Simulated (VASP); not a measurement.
Runs of VASP 6.6.1 on Cu. The structure is that of space group P6_3/mmc (No. 194), or close to it. The cells are those of the table. This isn't the form of Cu at room conditions, which is fcc.

| cell | k mesh | gap on the mesh (eV) | pressure (GPa) |
| --- | --- | --- | --- |
| a = 2.478, b = 2.478, c = 4.094 Å, angles 90.0, 90.0, 120.0°, 2 atoms | 12 × 12 × 6 | none | (a) |
| a = 2.466, b = 2.466, c = 4.073 Å, angles 90.0, 90.0, 120.0°, 2 atoms | 12 × 12 × 6 | none | 4.1 |
| a = 2.490, b = 2.490, c = 4.114 Å, angles 90.0, 90.0, 120.0°, 2 atoms | 12 × 12 × 6 | none | -1.6 |
| a = 2.478, b = 2.478, c = 4.094 Å, angles 90.0, 90.0, 120.0°, 2 atoms | 11 × 11 × 6 | none | 1.2 |

Alike in all rows: task single point; level LDA; potentials or basis VASP PAW LDA potentials, release 64 (Cu); no spin polarisation; cutoff (eV) 600; smearing gaussian 0.1 eV.

Question: Fill in the values left out.

Answer: (a) 1.1.

Caveats: the cell stands under pressure (at least some runs).

A gap of «none» marks levels without a gap at the run's occupations.

Time and hardware: 4 timed runs behind this (LDA single point; inputs of 2 atoms) took 18 to 37 s of wall time each, on one MPI rank of Intel Xeon 8481C. Launch command: `mpirun -np 1 vasp_std > vasp.out`. The hosts were shared with other jobs, which can slow a run.
